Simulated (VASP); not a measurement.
Sn2Ge, 6 atoms in the cell. It takes space group P-3m1 (No. 164, trigonal). The conventional cell has a = 4.454 Å, b = 4.454 Å, c = 10.839 Å, α = 90.00°, β = 90.00°, γ = 120.00°. Within 3.3 Å of Ge (site symmetry 3m) lie 1 Ge at 2.47 Å and 3 Sn at 2.70 Å. Within 3.7 Å of Sn (site symmetry 3m) lie 4 Sn at 2.78 to 2.84 Å. Within 3.6 Å of Sn (site symmetry 3m) lie 3 Ge at 2.70 Å and 1 Sn at 2.84 Å. 

* Program: VASP 6.6.1
* Task: single point
* Functional: PBE
* Potentials or basis: VASP PAW PBE potentials, release 64 (Ge_d, Sn_d)
* Cutoff: 520 eV
* k mesh: 6 × 6 × 2
* Occupations: fermi-dirac, width 0.02 eV
* Spin: no spin polarisation
* Dipole correction: no
* Further INCAR settings: ALGO = Normal; EDIFF = 1e-06; NBANDS = 51

Potentials or basis: VASP PAW PBE potentials, release 64 (Ge_d, Sn_d).

The run is started by

```console
$ cat potpaw_PBE.64/Ge_d/POTCAR potpaw_PBE.64/Sn_d/POTCAR > POTCAR
$ mpirun -np 1 vasp_std > vasp.out
```

Hardware: 1 thread of Oxide Virtual Turin-like Processor, on a shared host.

Q: How long does it take, and how much memory?

A: It took 2.5 min on 1 thread of Oxide Virtual Turin-like Processor (shared host), peak memory 0.33 GiB. Counts: scf iterations 14, k points 14.
